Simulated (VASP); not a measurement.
# Nb in VASP: relaxation of the atoms with PBE

Aim: the relaxation of the atoms of Nb with PBE.

Program: VASP 6.6.1. These are calculated values, not measurements. Logs are shortened: lines on timing, memory, paths and dates and some standing lists are left out, and cuts for length are marked.

## 1. The cell of the first run

The cell holds a slab with vacuum, 7 atoms: a = 3.328 Å, b = 3.328 Å, c = 27.984 Å, α = 90.00°, β = 90.00°, γ = 90.00°.

## 2. Relaxation of the atoms, PBE

Input file INCAR:

```
  PREC = Accurate
  ENCUT = 520
  EDIFF = 1E-6
  ISMEAR = 0
  SIGMA = 0.1
  LREAL = F
  LASPH = T
  NELM = 100
  ALGO = Normal
  ISIF = 2
  LWAVE = F
  LCHARG = F
  LDIPOL = T
  IDIPOL = 3
  DIPOL = 0.5 0.5 0.500
  GGA = PE
  IBRION = 2
  NSW = 60
  EDIFFG = -0.04
  KPAR = 2
```

Input file KPOINTS:

```
regular mesh
0
Gamma
  8 8 1
```

Input file POSCAR:

```
Nb
1.0
    3.3279000000      0.0000000000      0.0000000000
    0.0000000000      3.3279000000      0.0000000000
    0.0000000000      0.0000000000     27.9836998751
Nb
7
Selective dynamics
Direct
    0.5000000000      0.5000000000      0.3216157992  F F F
    0.0000000000      0.0000000000      0.3810771995  F F F
    0.5000000000      0.5000000000      0.4405385997  F F F
    0.0000000000      0.0000000000      0.5000000000  T T T
    0.5000000000      0.5000000000      0.5594614003  T T T
    0.0000000000      0.0000000000      0.6189228005  T T T
    0.5000000000      0.5000000000      0.6783842008  T T T
```

Potentials or basis: VASP PAW PBE potentials, release 64 (Nb_sv).

Run with:

```
$ cat potpaw_PBE.64/Nb_sv/POTCAR > POTCAR
$ mpirun -np 2 vasp_std > vasp.out
```

OUTCAR:

```text
PREC = Accurate
   ENCUT = 520
   EDIFF = 1E-6
   ISMEAR = 0
   LREAL = F
   LASPH = T
   NELM = 100
   ISIF = 2
   GGA = PE
   IBRION = 2
   NSW = 60
   EDIFFG = -0.04

 ion  position               nearest neighbor table
   1  0.500  0.500  0.322-   2 2.88   2 2.88   2 2.88   2 2.88
   2  0.000  0.000  0.381-   3 2.88   3 2.88   3 2.88   3 2.88   1 2.88   1 2.88   1 2.88   1 2.88

   3  0.500  0.500  0.441-   2 2.88   2 2.88   2 2.88   2 2.88   4 2.88   4 2.88   4 2.88   4 2.88

   4  0.000  0.000  0.500-   3 2.88   5 2.88   3 2.88   5 2.88   3 2.88   5 2.88   3 2.88   5 2.88

   5  0.500  0.500  0.559-   6 2.88   6 2.88   6 2.88   6 2.88   4 2.88   4 2.88   4 2.88   4 2.88

   6  0.000  0.000  0.619-   5 2.88   5 2.88   5 2.88   5 2.88   7 2.88   7 2.88   7 2.88   7 2.88

   7  0.500  0.500  0.678-   6 2.88   6 2.88   6 2.88   6 2.88

  LATTYP: Found a simple tetragonal cell.
 ALAT       =     3.3279000000
 C/A-ratio  =     8.4088163332

  Lattice vectors:

 A1 = (   3.3279000000,   0.0000000000,   0.0000000000)
 A2 = (   0.0000000000,   3.3279000000,   0.0000000000)
 A3 = (   0.0000000000,   0.0000000000,  27.9836998751)

Analysis of symmetry for initial positions (statically):
=====================================================================
 Subroutine PRICEL returns:
 Original cell was already a primitive cell.

 Routine SETGRP: Setting up the symmetry group for a
 simple tetragonal supercell.

 Subroutine GETGRP returns: Found 16 space group operations
 (whereof 16 operations were pure point group operations)
 out of a pool of 16 trial point group operations.

The static configuration has the point symmetry D_4h.

Analysis of symmetry for dynamics (positions and initial velocities):
=====================================================================
 Subroutine PRICEL returns:
 Original cell was already a primitive cell.

 Routine SETGRP: Setting up the symmetry group for a
 simple tetragonal supercell.

 Subroutine GETGRP returns: Found 16 space group operations
 (whereof 16 operations were pure point group operations)
 out of a pool of 16 trial point group operations.

The dynamic configuration has the point symmetry D_4h.

Analysis of constrained symmetry for selective dynamics:
=====================================================================
 Subroutine PRICEL returns:
 Original cell was already a primitive cell.

 Routine SETGRP: Setting up the symmetry group for a
 simple tetragonal supercell.

 Subroutine GETGRP returns: Found  8 space group operations
 (whereof  8 operations were pure point group operations)
 out of a pool of 16 trial point group operations.

The constrained configuration has the point symmetry C_4v.

 Subroutine INISYM returns: Found  8 space group operations
 (whereof  8 operations are pure point group operations),
 and found     1 'primitive' translations

----------------------------------------------------------------------------------------

                                     Primitive cell

  volume of cell :     309.9172

  direct lattice vectors                    reciprocal lattice vectors
     3.327900000  0.000000000  0.000000000     0.300489798  0.000000000  0.000000000
     0.000000000  3.327900000  0.000000000     0.000000000  0.300489798  0.000000000
     0.000000000  0.000000000 27.983699875     0.000000000  0.000000000  0.035735089

  length of vectors
     3.327900000  3.327900000 27.983699875     0.300489798  0.300489798  0.035735089

  position of ions in fractional coordinates (direct lattice)
     0.500000000  0.500000000  0.321615799
     0.000000000  0.000000000  0.381077199
     0.500000000  0.500000000  0.440538600
     0.000000000  0.000000000  0.500000000
     0.500000000  0.500000000  0.559461400
     0.000000000  0.000000000  0.618922801
[... 59 lines left out ...]
   dimension x,y,z NGXF=    56 NGYF=   56 NGZF=  420
   ions per type =               7
   NGX,Y,Z   is equivalent  to a cutoff of  13.99, 13.99, 12.48 a.u.
   NGXF,Y,Z  is equivalent  to a cutoff of  27.97, 27.97, 24.95 a.u.
 SYSTEM =  unknown system
   PREC   = accura    normal or accurate (medium, high low for compatibility)
   ISTART =      0    job   : 0-new  1-cont  2-samecut
   ICHARG =      2    charge: 1-file 2-atom 10-const
   ISPIN  =      1    spin polarized calculation?
   LNONCOLLINEAR =      F non collinear calculations
   LSORBIT =      F    spin-orbit coupling
   LASPH  =      T    aspherical Exc in radial PAW
   ENCUT  =  520.0 eV  38.22 Ry    6.18 a.u.   6.19  6.19 52.03*2*pi/ulx,y,z
   NELM   =    100;   NELMIN=  2; NELMDL= -5     # of ELM steps
   EDIFF  = 0.1E-05   stopping-criterion for ELM
   LREAL  =      F    real-space projection
   EDIFFG = -.4E-01   stopping-criterion for IOM
   NSW    =     60    number of steps for IOM
   IBRION =      2    ionic relax: 0-MD 1-quasi-New 2-CG
   NFREE  =      1    steps in history (QN), initial steepest desc. (CG)
   ISIF   =      2    stress and relaxation
   ISYM   =      2    0-nonsym 1-usesym 2-fastsym
   POTIM  = 0.5000    time-step for ionic-motion
   TEBEG  =    0.0;   TEEND  =   0.0 temperature during run
   PSTRESS=    0.0 pullay stress
   NELECT =      91.0000    total number of electrons
   NUPDOWN=      -1.0000    fix difference up-down
   EMIN   =  10.00;   EMAX   =-10.00  energy-range for DOS
   EFERMI =   0.00;   METHOD = LEGACY
   ISMEAR =     0;   SIGMA  =   0.10  broadening in eV -4-tet -1-fermi 0-gaus
   EFERMI_NEDOS =   21; number of points for ismear=-14 and -15
   IALGO  =     38    algorithm
   IMIX   =      4    mixing-type and parameters
     AMIX     =   0.40;   BMIX     =  1.00
     AMIX_MAG =   1.60;   BMIX_MAG =  1.00
  volume/ion in A,a.u.               =      44.27       298.77
  Fermi-wavevector in a.u.,A,eV,Ry     =   1.088112  2.056233 16.109117  1.183987
  Thomas-Fermi vector in A             =   2.224286
   LORBIT       =      0    0 simple, 1 ext, 2 COOP (PROOUT), +10 PAW based schemes
   GGA     = PE    functional components
   LHFCALC =     F    Hartree Fock is set to
   AEXX    =    0.0000 exact exchange contribution
   IVDW    =     0    specifies the selected vdW correction
   LEPSILON=     F    determine dielectric tensor
   LRPA    =     F    only Hartree local field effects (RPA)
 conjugate gradient relaxation of ions
 non-spin polarized calculation
 Gauss-broadening in eV      SIGMA  =   0.10
  energy-cutoff  :      520.00
  volume of cell :      309.92
 maximum number of plane-waves:      8408
 NGX is ok and might be reduce to    28

--------------------------------------- Ionic step        1  -------------------------------------------

 number of electron      91.0000007 magnetization

 Free energy of the ion-electron system (eV)
  ---------------------------------------------------
  ext. energy  EPLUGINS =         0.00000000
  ---------------------------------------------------
  free energy    TOTEN  =       -67.97170520 eV

  energy without entropy =      -67.93660420  energy(sigma->0) =      -67.95415470

------------------------ aborting loop because EDIFF is reached ----------------------------------------

  FORCE on cell =-STRESS in cart. coord.  units (eV):
  Direction    XX          YY          ZZ          XY          YZ          ZX
  --------------------------------------------------------------------------------------
  -------------------------------------------------------------------------------------
  Total       -7.8634264     -7.8634264     -5.4076263      0.0000000      0.0000000      0.0000000
  in kB      -40.6515153    -40.6515153    -27.9557783      0.0000000      0.0000000      0.0000000
  external PRESSURE =     -36.4196030 kB  Pullay stress =       0.0000000 kB
[... 104 lines left out ...]
  FREE ENERGIE OF THE ION-ELECTRON SYSTEM (eV)
  ---------------------------------------------------
  free  energy   TOTEN  =       -68.1041467374 eV

  energy  without entropy=      -68.0636357135  energy(sigma->0) =      -68.08389123

 dipolmoment           0.000000      0.000000      0.014289 electrons x Angstroem

[... ionic steps 4 to 12 ...]

--------------------------------------- Ionic step       13  -------------------------------------------

 number of electron      91.0000002 magnetization

------------------------ aborting loop because EDIFF is reached ----------------------------------------

 vacuum level on the upper side and lower side of the slab       (xc-potential included)        -0.148        -0.039

  FORCE on cell =-STRESS in cart. coord.  units (eV):
  Direction    XX          YY          ZZ          XY          YZ          ZX
  --------------------------------------------------------------------------------------
  -------------------------------------------------------------------------------------
  Total       -4.8862057     -4.8862057     -2.6946736      0.0000000     -0.0000000      0.0000000
  in kB      -25.2601926    -25.2601926    -13.9306405      0.0000000     -0.0000000      0.0000000
  external PRESSURE =     -21.4836752 kB  Pullay stress =       0.0000000 kB
[... 69 lines left out ...]
--------------------------------------- Ionic step       15  -------------------------------------------

 number of electron      91.0000003 magnetization

 dipolmoment           0.000000      0.000000     -0.010258 electrons x Angstroem

 Free energy of the ion-electron system (eV)
  ---------------------------------------------------
  ext. energy  EPLUGINS =         0.00000000
  ---------------------------------------------------
  free energy    TOTEN  =       -68.12827187 eV

  energy without entropy =      -68.08741679  energy(sigma->0) =      -68.10784433

 E-fermi :   2.5732     XC(G=0):  -5.9464

 val. band max:        2.5415703335   @ k =   0.3750   0.3750   0.0000
 cond. band min:       2.5765136626   @ k =   0.1250   0.0000   0.0000
 fundamental gap:      0.0349433290
 Fermi energy:         2.5731589257

 k-point     1 :       0.0000    0.0000    0.0000
  band No.  band energies     occupation
      1     -52.5795      2.00000
      2     -52.3728      2.00000
      3     -51.8834      2.00000
      4     -51.8240      2.00000
      5     -51.6833      2.00000
      6     -51.5668      2.00000
[... 844 lines left out ...]
     53       5.2904      0.00000
     54       5.7356      0.00000

------------------------ aborting loop because EDIFF is reached ----------------------------------------

 vacuum level on the upper side and lower side of the slab       (xc-potential included)        -0.089         0.075

  FORCE on cell =-STRESS in cart. coord.  units (eV):
  Direction    XX          YY          ZZ          XY          YZ          ZX
  --------------------------------------------------------------------------------------
  -------------------------------------------------------------------------------------
  Total       -4.8516013     -4.8516013     -2.5948306      0.0000000     -0.0000000      0.0000000
  in kB      -25.0812983    -25.0812983    -13.4144823      0.0000000     -0.0000000      0.0000000
  external PRESSURE =     -21.1923596 kB  Pullay stress =       0.0000000 kB
[... 22 lines left out ...]
  FREE ENERGIE OF THE ION-ELECTRON SYSTEM (eV)
  ---------------------------------------------------
  free  energy   TOTEN  =       -68.1282718677 eV

  energy  without entropy=      -68.0874167936  energy(sigma->0) =      -68.10784433

 reached required accuracy - stopping structural energy minimisation

 vacuum level on the upper side and lower side of the slab         6.127         6.295
```

Run time: 38 min. Hardware: 2 MPI ranks of Intel Xeon Platinum 8488C (Sapphire Rapids), shared host; peak memory 0.53 GiB.

What came out:

| Property | Result |
| --- | --- |
| Free energy | -68.1283 eV |
| Energy gained by relaxing | 22.4 meV/atom |
| Ionic steps | 15 |
| Band gap on the k mesh | zero (an odd number of electrons rules out a gap without spin polarisation) |

Step by step:
```tsv
step	energy change (eV)	largest force on free atoms (eV/Å)	pressure (GPa)
1	0.0000	1.1776	-3.64
2	-0.0852	0.8329	-3.33
3	-0.1324	0.4298	-2.75
4	-0.1336	0.2861	-2.85
5	-0.1336	0.3153	-2.83
6	-0.1415	0.2053	-2.74
7	-0.1442	0.1568	-2.64
8	-0.1464	0.1035	-2.62
9	-0.1488	0.2009	-2.54
10	-0.1499	0.1898	-2.51
11	-0.1525	0.1581	-2.41
12	-0.1553	0.1353	-2.20
13	-0.1554	0.1489	-2.15
14	-0.1565	0.0448	-2.13
15	-0.1566	0.0108	-2.12
```

Final structure:
```yaml
crystal:
  lattice:
    - [3.32790, 0.00000, 0.00000]
    - [0.00000, 3.32790, 0.00000]
    - [0.00000, 0.00000, 27.98370]
  atoms:
    - { symbol: Nb, position: [0.50000, 0.50000, 0.32162] }
    - { symbol: Nb, position: [0.00000, 0.00000, 0.38108] }
    - { symbol: Nb, position: [0.50000, 0.50000, 0.44054] }
    - { symbol: Nb, position: [0.00000, 0.00000, 0.49922] }
    - { symbol: Nb, position: [0.50000, 0.50000, 0.55883] }
    - { symbol: Nb, position: [0.00000, 0.00000, 0.61805] }
    - { symbol: Nb, position: [0.50000, 0.50000, 0.66935] }
```

Levels at points of the mesh, in eV from the Fermi level:
```tsv
k point	band 43	band 44	band 45	band 46	band 47	band 48
(0.00, 0.00, 0.00)	0.21	0.21	0.27	0.30	0.30	0.43
(0.50, 0.00, 0.00)	-0.75	-0.10	-0.07	0.12	0.45	0.49
(0.50, 0.50, 0.00)	-1.07	-0.32	-0.32	0.85	0.85	2.09
```

The gap in the log of VASP goes by the Fermi energy; the results here count the filled bands.